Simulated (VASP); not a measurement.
# Sr3Y (Pnma) in VASP: single point with PBE

Aim: the single point of Sr3Y with PBE.

Program: VASP 6.6.1. These are calculated values, not measurements. Logs are shortened: lines on timing, memory, paths and dates and some standing lists are left out, and cuts for length are marked.

## Step 1: The cell of the first run

It takes space group Pnma (No. 62, orthorhombic). Conventional cell: a = 8.160 Å, b = 8.760 Å, c = 5.579 Å, α = 90.00°, β = 90.00°, γ = 90.00°. Within 3.8 Å of Y (site symmetry m) lie 9 Sr at 2.90 to 3.20 Å. Within 3.8 Å of Sr (site symmetry m) lie 3 Y at 2.90 to 3.20 Å and 10 Sr at 3.25 to 3.75 Å. Sr (site symmetry 1) has 3 Y at 2.90 to 2.96 Å and 9 Sr at 3.22 to 3.75 Å within 3.8 Å.

## Step 2: Single point, PBE

INCAR

```
SYSTEM = Sr3Y
  PREC = Accurate
  ENCUT = 520
  EDIFF = 1E-7
  ISMEAR = -1
  SIGMA = 0.049
  LREAL = Auto
  LASPH = .TRUE.
  NELM = 100
  ALGO = Normal
  ISIF = 2
  LWAVE = .FALSE.
  LCHARG = .TRUE.
  GGA = PE
  LVHAR = .TRUE.
  NBANDS = 96
  KPAR = 2
```

KPOINTS

```
Automatic mesh
0
G
  4 4 6
  0 0 0
```

POSCAR

```
Sr3Y
1.0
    8.1595640000      0.0000000000      0.0000000000
    0.0000000000      8.7596820000      0.0000000000
    0.0000000000      0.0000000000      5.5794390000
Y Sr
4 12
Direct
    0.3670000000      0.2500000000      0.0590000000
    0.1330000000      0.7500000000      0.5590000000
    0.8670000000      0.2500000000      0.4410000000
    0.6330000000      0.7500000000      0.9410000000
    0.5250000000      0.2500000000      0.5840000000
    0.9750000000      0.7500000000      0.0840000000
    0.0250000000      0.2500000000      0.9160000000
    0.4750000000      0.7500000000      0.4160000000
    0.1660000000      0.0660000000      0.3770000000
    0.3340000000      0.9340000000      0.8770000000
    0.6660000000      0.4340000000      0.1230000000
    0.8340000000      0.5660000000      0.6230000000
    0.8340000000      0.9340000000      0.6230000000
    0.6660000000      0.0660000000      0.1230000000
    0.3340000000      0.5660000000      0.8770000000
    0.1660000000      0.4340000000      0.3770000000
```

Potentials or basis: VASP PAW PBE potentials, release 64 (Y_sv, Sr_sv).

Started as:

```console
cat potpaw_PBE.64/Y_sv/POTCAR potpaw_PBE.64/Sr_sv/POTCAR > POTCAR
mpirun -np 2 vasp_std > vasp.out
```

OUTCAR:

```text
SYSTEM = Sr3Y
   PREC = Accurate
   ENCUT = 520
   EDIFF = 1E-7
   ISMEAR = -1
   LREAL = Auto
   LASPH = .TRUE.
   NELM = 100
   ISIF = 2
   GGA = PE

 ion  position               nearest neighbor table
   1  0.367  0.250  0.059-   7 2.90   9 2.90  16 2.90  14 2.95  11 2.95   5 2.95  15 2.96  10 2.96
                             5 3.20   9 4.45  16 4.45
   2  0.133  0.750  0.559-   8 2.90  10 2.90  15 2.90  13 2.95  12 2.95   6 2.95   9 2.96  16 2.96
                             6 3.20  10 4.45  15 4.45
   3  0.867  0.250  0.441-   5 2.90  11 2.90  14 2.90   9 2.95  16 2.95   7 2.95  12 2.96  13 2.96
                             7 3.20  14 4.45  11 4.45
   4  0.633  0.750  0.941-   6 2.90  12 2.90  13 2.90  10 2.95  15 2.95   8 2.95  14 2.96  11 2.96
                             8 3.20  13 4.45  12 4.45
   5  0.525  0.250  0.584-   3 2.90   1 2.95   1 3.20  14 3.25  11 3.25  16 3.54   9 3.54  10 3.57
                            15 3.57  14 3.60  11 3.60  12 3.75  13 3.75   7 4.48   7 4.48   8 4.50
   6  0.975  0.750  0.084-   4 2.90   2 2.95   2 3.20  13 3.25  12 3.25  15 3.54  10 3.54  16 3.57
                             9 3.57  13 3.60  12 3.60  14 3.75  11 3.75   8 4.48   8 4.48   7 4.50
   7  0.025  0.250  0.916-   1 2.90   3 2.95   3 3.20   9 3.25  16 3.25  14 3.54  11 3.54  12 3.57
                            13 3.57   9 3.60  16 3.60  15 3.75  10 3.75   5 4.48   5 4.48   6 4.50
   8  0.475  0.750  0.416-   2 2.90   4 2.95   4 3.20  10 3.25  15 3.25  13 3.54  12 3.54  14 3.57
                            11 3.57  10 3.60  15 3.60   9 3.75  16 3.75   6 4.48   6 4.48   5 4.50
   9  0.166  0.066  0.377-   1 2.90   3 2.95   2 2.96  16 3.22   7 3.25  13 3.25  10 3.32  10 3.32
                             5 3.54   6 3.57   7 3.60   8 3.75  14 4.32  14 4.32   1 4.45   6 5.06
  10  0.334  0.934  0.877-   2 2.90   4 2.95   1 2.96  15 3.22   8 3.25  14 3.25   9 3.32   9 3.32
                             6 3.54   5 3.57   8 3.60   7 3.75  13 4.32  13 4.32   2 4.45   5 5.06
  11  0.666  0.434  0.123-   3 2.90   1 2.95   4 2.96  14 3.22   5 3.25  15 3.25  12 3.32  12 3.32
                             7 3.54   8 3.57   5 3.60   6 3.75  16 4.32  16 4.32   3 4.45   8 5.06
  12  0.834  0.566  0.623-   4 2.90   2 2.95   3 2.96  13 3.22   6 3.25  16 3.25  11 3.32  11 3.32
                             8 3.54   7 3.57   6 3.60   5 3.75  15 4.32  15 4.32   4 4.45   7 5.06
  13  0.834  0.934  0.623-   4 2.90   2 2.95   3 2.96  12 3.22   6 3.25   9 3.25  14 3.32  14 3.32
                             8 3.54   7 3.57   6 3.60   5 3.75  10 4.32  10 4.32   4 4.45   7 5.06
  14  0.666  0.066  0.123-   3 2.90   1 2.95   4 2.96  11 3.22   5 3.25  10 3.25  13 3.32  13 3.32
                             7 3.54   8 3.57   5 3.60   6 3.75   9 4.32   9 4.32   3 4.45   8 5.06
  15  0.334  0.566  0.877-   2 2.90   4 2.95   1 2.96  10 3.22   8 3.25  11 3.25  16 3.32  16 3.32
                             6 3.54   5 3.57   8 3.60   7 3.75  12 4.32  12 4.32   2 4.45   5 5.06
  16  0.166  0.434  0.377-   1 2.90   3 2.95   2 2.96   9 3.22   7 3.25  12 3.25  15 3.32  15 3.32
                             5 3.54   6 3.57   7 3.60   8 3.75  11 4.32  11 4.32   1 4.45   6 5.06

  LATTYP: Found a simple orthorhombic cell.
 ALAT       =     5.5794390000
 B/A-ratio  =     1.4624344849
 C/A-ratio  =     1.5699933273

  Lattice vectors:

 A1 = (   0.0000000000,   0.0000000000,   5.5794390000)
 A2 = (   8.1595640000,   0.0000000000,   0.0000000000)
 A3 = (   0.0000000000,   8.7596820000,   0.0000000000)

Analysis of symmetry for initial positions (statically):
=====================================================================
 Subroutine PRICEL returns:
 Original cell was already a primitive cell.

 Routine SETGRP: Setting up the symmetry group for a
 simple orthorhombic supercell.

 Subroutine GETGRP returns: Found  8 space group operations
 (whereof  2 operations were pure point group operations)
 out of a pool of  8 trial point group operations.

The static configuration has the point symmetry S_2 .
 The point group associated with its full space group is D_2h.

Analysis of symmetry for dynamics (positions and initial velocities):
=====================================================================
 Subroutine PRICEL returns:
 Original cell was already a primitive cell.

 Routine SETGRP: Setting up the symmetry group for a
 simple orthorhombic supercell.

 Subroutine GETGRP returns: Found  8 space group operations
 (whereof  2 operations were pure point group operations)
 out of a pool of  8 trial point group operations.

The dynamic configuration has the point symmetry S_2 .
 The point group associated with its full space group is D_2h.

 Subroutine INISYM returns: Found  8 space group operations
 (whereof  2 operations are pure point group operations),
 and found     1 'primitive' translations

----------------------------------------------------------------------------------------

                                     Primitive cell

[... 64 lines left out ...]

  Shift w.r.t. Gamma in fractional coordinates (k-lattice)
     0.000000000  0.000000000  0.000000000

 Subroutine IBZKPT returns following result:
 ===========================================

 Found     36 irreducible k-points:

 Following reciprocal coordinates:
            Coordinates               Weight
  0.000000  0.000000  0.000000      1.000000
  0.250000  0.000000  0.000000      2.000000
  0.500000  0.000000  0.000000      1.000000
  0.000000  0.250000  0.000000      2.000000
  0.250000  0.250000  0.000000      4.000000
  0.500000  0.250000  0.000000      2.000000
[... 16 lines left out ...]
  0.250000  0.250000  0.333333      8.000000
  0.500000  0.250000  0.333333      4.000000
 [... further k-points ...]
   k-points           NKPTS =     36   k-points in BZ     NKDIM =     36   number of bands    NBANDS=     96
   number of dos      NEDOS =    301   number of ions     NIONS =     16
   total plane-waves  NPLWV = 188160
   dimension x,y,z NGX =    64 NGY =   70 NGZ =   42
   dimension x,y,z NGXF=   128 NGYF=  140 NGZF=   84
   ions per type =               4  12
   NGX,Y,Z   is equivalent  to a cutoff of  13.04, 13.28, 12.51 a.u.
   NGXF,Y,Z  is equivalent  to a cutoff of  26.08, 26.57, 25.03 a.u.
 SYSTEM =  Sr3Y
   PREC   = accura    normal or accurate (medium, high low for compatibility)
   ISTART =      0    job   : 0-new  1-cont  2-samecut
   ICHARG =      2    charge: 1-file 2-atom 10-const
   ISPIN  =      1    spin polarized calculation?
   LNONCOLLINEAR =      F non collinear calculations
   LSORBIT =      F    spin-orbit coupling
   LASPH  =      T    aspherical Exc in radial PAW
   ENCUT  =  520.0 eV  38.22 Ry    6.18 a.u.  15.17 16.29 10.37*2*pi/ulx,y,z
   NELM   =    100;   NELMIN=  2; NELMDL= -5     # of ELM steps
   EDIFF  = 0.1E-06   stopping-criterion for ELM
   LREAL  =      T    real-space projection
   EDIFFG = 0.1E-05   stopping-criterion for IOM
   NSW    =      0    number of steps for IOM
   IBRION =     -1    ionic relax: 0-MD 1-quasi-New 2-CG
   NFREE  =      0    steps in history (QN), initial steepest desc. (CG)
   ISIF   =      2    stress and relaxation
   ISYM   =      2    0-nonsym 1-usesym 2-fastsym
   POTIM  = 0.5000    time-step for ionic-motion
   TEBEG  =    0.0;   TEEND  =   0.0 temperature during run
   PSTRESS=    0.0 pullay stress
   NELECT =     164.0000    total number of electrons
   NUPDOWN=      -1.0000    fix difference up-down
   EMIN   =  10.00;   EMAX   =-10.00  energy-range for DOS
   EFERMI =   0.00;   METHOD = LEGACY
   ISMEAR =    -1;   SIGMA  =   0.05  broadening in eV -4-tet -1-fermi 0-gaus
   EFERMI_NEDOS =   21; number of points for ismear=-14 and -15
   IALGO  =     38    algorithm
   IMIX   =      4    mixing-type and parameters
     AMIX     =   0.40;   BMIX     =  1.00
     AMIX_MAG =   1.60;   BMIX_MAG =  1.00
  volume/ion in A,a.u.               =      24.92       168.20
  Fermi-wavevector in a.u.,A,eV,Ry     =   1.217421  2.300592 20.165388  1.482114
  Thomas-Fermi vector in A             =   2.352742
   LORBIT       =      0    0 simple, 1 ext, 2 COOP (PROOUT), +10 PAW based schemes
   GGA     = PE    functional components
   LHFCALC =     F    Hartree Fock is set to
   AEXX    =    0.0000 exact exchange contribution
   IVDW    =     0    specifies the selected vdW correction
   LEPSILON=     F    determine dielectric tensor
   LRPA    =     F    only Hartree local field effects (RPA)
 non-spin polarized calculation
  energy-cutoff  :      520.00
  volume of cell :      398.79
 maximum number of plane-waves:     10784
 NGX is ok and might be reduce to    64

 number of electron     164.0000003 magnetization

 Free energy of the ion-electron system (eV)
  ---------------------------------------------------
  ext. energy  EPLUGINS =         0.00000000
  ---------------------------------------------------
  free energy    TOTEN  =       -17.35341169 eV

  energy without entropy =      -17.20621817  energy(sigma->0) =      -17.27981493

 E-fermi :   4.7966     XC(G=0): -10.2500

 val. band max:        4.7879216766   @ k =   0.2500   0.2500   0.3333
 cond. band min:       4.7994370905   @ k =   0.0000   0.0000   0.0000
 fundamental gap:      0.0115154140
 Fermi energy:         4.7965527259

 k-point     1 :       0.0000    0.0000    0.0000
  band No.  band energies     occupation
      1     -37.3678      2.00000
      2     -37.3624      2.00000
      3     -37.3586      2.00000
      4     -37.3583      2.00000
      5     -30.4996      2.00000
      6     -30.4128      2.00000
[... 2317 lines left out ...]
     93       6.0203      0.00000
     94       6.0203      0.00000

 [... further k-points ...]

 [bands above 94 left out]

------------------------ aborting loop because EDIFF is reached ----------------------------------------

  FORCE on cell =-STRESS in cart. coord.  units (eV):
  Direction    XX          YY          ZZ          XY          YZ          ZX
  --------------------------------------------------------------------------------------
  -------------------------------------------------------------------------------------
  Total       67.8234444     65.0026150     62.6731621      0.0000000      0.0000000      0.0000000
  in kB      272.4862528    261.1533393    251.7945711      0.0000000      0.0000000      0.0000000
  external PRESSURE =     261.8113877 kB  Pullay stress =       0.0000000 kB

 VOLUME and BASIS-vectors are now :
 -----------------------------------------------------------------------------
  energy-cutoff  :      520.00
  volume of cell :      398.79
      direct lattice vectors                 reciprocal lattice vectors
     8.159564000  0.000000000  0.000000000     0.122555568  0.000000000  0.000000000
     0.000000000  8.759682000  0.000000000     0.000000000  0.114159395  0.000000000
     0.000000000  0.000000000  5.579439000     0.000000000  0.000000000  0.179229489

 POSITION                                       TOTAL-FORCE (eV/Angst)
 -----------------------------------------------------------------------------------
      2.99456      2.18992      0.32919         0.015562      0.000000     -0.413833
      1.08522      6.56976      3.11891        -0.015562      0.000000     -0.413833
      7.07434      2.18992      2.46053         0.015562      0.000000      0.413833
      5.16500      6.56976      5.25025        -0.015562     -0.000000      0.413833
      4.28377      2.18992      3.25839        -0.517257      0.000000      0.663104
      7.95557      6.56976      0.46867         0.517257      0.000000      0.663104
[... 8 lines left out ...]
      2.72529      4.95798      4.89317        -0.440089     -0.727576      0.471065
      1.35449      3.80170      2.10345         0.440089      0.727576      0.471065
 -----------------------------------------------------------------------------------
    total drift:                               -0.000000      0.000000      0.000000

  FREE ENERGIE OF THE ION-ELECTRON SYSTEM (eV)
  ---------------------------------------------------
  free  energy   TOTEN  =       -17.3534116871 eV

  energy  without entropy=      -17.2062181662  energy(sigma->0) =      -17.27981493
```

Run time: 24 min. Hardware: 2 MPI ranks of Intel Xeon Platinum 8488C (Sapphire Rapids), shared host; peak memory 0.98 GiB.

What came out:

| Item | Value |
| --- | --- |
| Free energy | -17.3534 eV |
| Pressure | 26.2 GPa |
| Largest force | 0.972 eV/Å |
| Band gap on the k mesh | zero (bands 82 and 83 overlap by 0.36 eV) |

Forces in eV/Å, atoms in the order of the input:
```
Y    0.016  0.000 -0.414
Y   -0.016  0.000 -0.414
Y    0.016  0.000  0.414
Y   -0.016  0.000  0.414
Sr  -0.517  0.000  0.663
Sr   0.517  0.000  0.663
Sr  -0.517  0.000 -0.663
Sr   0.517  0.000 -0.663
Sr   0.440 -0.728  0.471
Sr  -0.440  0.728  0.471
Sr   0.440  0.728 -0.471
Sr  -0.440 -0.728 -0.471
Sr  -0.440  0.728 -0.471
Sr   0.440 -0.728 -0.471
Sr  -0.440 -0.728  0.471
Sr   0.440  0.728  0.471
```

Stress tensor (GPa, compression positive):
```
27.25  0.00  0.00
 0.00 26.12  0.00
 0.00  0.00 25.18
```

Caveat: the cell stands under pressure.
